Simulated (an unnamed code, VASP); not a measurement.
MgSe: VASP beside the unnamed code

The input INCAR:

```
ALGO = Normal
EDIFF = 1E-6
ENCUT = 600
GGA = PE
GGA_COMPAT = False
ISIF = 2
ISMEAR = -1
LASPH = True
LCHARG = False
LREAL = False
LWAVE = False
NBANDS = 11
NELM = 120
PREC = Accurate
SIGMA = 0.01
```

Contents of KPOINTS:

```
k-points
0
Gamma
  10 10 10
```

POSCAR

```
MgSe
1.0
    0.0000000000      2.7337235204      2.7337235204
    2.7337235204      0.0000000000      2.7337235204
    2.7337235204      2.7337235204      0.0000000000
Mg Se
1 1
Direct
    0.0000000000      0.0000000000      0.0000000000
    0.5000000000      0.5000000000      0.5000000000
```

Input for the unnamed code:

```yaml
crystal:
  lattice:
    - [0.0, 2.7337235204, 2.7337235204]
    - [2.7337235204, 0.0, 2.7337235204]
    - [2.7337235204, 2.7337235204, 0.0]
  atoms:
    - { symbol: Mg, position: [0.0, 0.0, 0.0] }
    - { symbol: Se, position: [0.5, 0.5, 0.5] }
kpoints:
  mp_grid: { grid: [10, 10, 10] }
  band_path:
    path:
      - [0.0, 0.0, 0.0]
      - [0.5, 0.0, 0.5]
      - [0.625, 0.25, 0.625]
      - [0.375, 0.375, 0.75]
      - [0.0, 0.0, 0.0]
      - [0.5, 0.5, 0.5]
      - [0.5, 0.25, 0.75]
      - [0.5, 0.0, 0.5]
    npoints: 5
scf:
  occupations: { method: fermi_dirac, width: 0.01 }
hamiltonian:
  xc: pbe
  pseudopotentials: { kind: all_electron, lapw: { basis_error: 0.001 } }
output:
  forces: true
  stress: true
  eigenvalues: true
```

Alike in both runs: task single point; functional PBE; k mesh 10 × 10 × 10; occupations fermi-dirac, width 0.01 eV; no spin polarisation.

|  | VASP | unnamed code |
| --- | --- | --- |
| version | VASP 6.6.1 | unnamed code |
| potentials or method | VASP PAW PBE potentials, release 64 (Mg, Se), cutoff 600 eV | all-electron LAPW, scalar-relativistic |

|  | VASP | unnamed code | unnamed code less VASP |
| --- | --- | --- | --- |
| gap on the k mesh at the Fermi level (eV) | 1.79 | 1.80 | +0.018 |
| pressure (GPa) | 1.3 | 1.4 | +0.12 |

The unnamed code ran all-electron here, and VASP with PAW potentials.
